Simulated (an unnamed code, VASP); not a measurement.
Two plane-wave programs on HfZr2Te6

Contents of INCAR:

```
PREC     = Accurate       # precision mode
ENCUT    = 600            # plane-wave cutoff, eV
EDIFF    = 1E-6           # SCF threshold, eV
ISMEAR   = 0              # smearing method
SIGMA    = 0.1            # smearing width, eV
LREAL    = F              # projectors in reciprocal space
LASPH    = T              # aspherical terms in the spheres
NELM     = 80             # most SCF steps
ALGO     = Fast           # electronic algorithm
ISIF     = 3              # what is computed and relaxed
LWAVE    = F              # write WAVECAR
LCHARG   = F              # write CHGCAR
GGA      = PE             # functional
IBRION   = 2              # ionic algorithm
NSW      = 100            # ionic steps
EDIFFG   = -0.01          # ionic threshold
```

KPOINTS

```
Automatic mesh
0
Gamma
  12 12 2
```

POSCAR

```
HfZr2Te6
1.0
    3.9714759000      0.0000000000      0.0000000000
   -1.9857380000      3.4393991000      0.0000000000
    0.0000000000      0.0000000000     21.3606189000
Zr Hf Te
2 1 6
Direct
    0.0000000000      0.0000000000      0.8345990000
    0.0000000000      0.0000000000      0.1654010000
    0.0000000000      0.0000000000      0.5000000000
    0.3333333000      0.6666667000      0.9189230000
    0.3333333000      0.6666667000      0.2498090000
    0.3333333000      0.6666667000      0.5831100000
    0.6666667000      0.3333333000      0.0810770000
    0.6666667000      0.3333333000      0.4168900000
    0.6666667000      0.3333333000      0.7501910000
```

Input for the unnamed code:

```yaml
crystal:
  lattice:
    - [3.9714759, 0.0, 0.0]
    - [-1.985738, 3.4393991, 0.0]
    - [0.0, 0.0, 21.3606189]
  atoms:
    - { symbol: Zr, position: [0.0, 0.0, 0.834599] }
    - { symbol: Zr, position: [0.0, 0.0, 0.165401] }
    - { symbol: Hf, position: [0.0, 0.0, 0.5] }
    - { symbol: Te, position: [0.3333333, 0.6666667, 0.918923] }
    - { symbol: Te, position: [0.3333333, 0.6666667, 0.249809] }
    - { symbol: Te, position: [0.3333333, 0.6666667, 0.58311] }
    - { symbol: Te, position: [0.6666667, 0.3333333, 0.081077] }
    - { symbol: Te, position: [0.6666667, 0.3333333, 0.41689] }
    - { symbol: Te, position: [0.6666667, 0.3333333, 0.750191] }
basis:
  ecutwfc: 420
kpoints:
  mp_grid: { grid: [12, 12, 2] }
hamiltonian:
  xc: pbe
scf:
  occupations: { method: gaussian, width: 0.1 }
output:
  forces: true
  stress: true
  eigenvalues: true
relax:
  adjacent_minimum: "off"
  f_tol: 0.01
  max_steps: 80
  cell: { stress_tol: 0.05 }
```

Alike in both runs: task relaxation of cell and atoms; functional PBE; k mesh 12 × 12 × 2; occupations gaussian, width 0.1 eV; no spin polarisation.

|  | VASP | unnamed code |
| --- | --- | --- |
| version | VASP 6.6.1 | unnamed code |
| potentials or method | VASP PAW PBE potentials, release 64 (Zr_sv, Hf_pv, Te) | scalar-relativistic, plane waves, PAW |
| plane-wave cutoff (eV) | 600 | 420 |
| valence electrons in the cell | 70 | 146 |

The unnamed code gave:

* gap on the k mesh at the Fermi level, each at its own relaxed structure (eV): none
* relaxed volume (Å³/atom): 32.42
* relaxed length of the cell vector where the two differ most in proportion (Å): 3.971

Q: Estimate VASP's values.

A: gap on the k mesh at the Fermi level, each at its own relaxed structure (eV): none; relaxed volume (Å³/atom): 32.38; relaxed length of the cell vector where the two differ most in proportion (Å): 3.969.

A gap of «none» marks a metal or a gap that the smearing closes. VASP's potentials hold 70 valence electrons a cell and the unnamed code's 146, so a difference there can come from the potentials and not from the codes.

Neither program's run includes spin-orbit coupling.

Cost of the runs:

- unnamed code: 32 s of wall time on 4 threads of an Intel Xeon Platinum 8259CL (Skylake/Cascade Lake), started by `dft run input.yaml --threads 4 --pin off --max-ram 8192MiB --backend cpu --events-out ev --progress --plain --runs-dir out`.

Each run was timed once on a host shared with other jobs, which can slow it. The unnamed code's time covers its whole relaxation, of 2 steps. The unnamed code was a development build. These times show the scale of the cost.
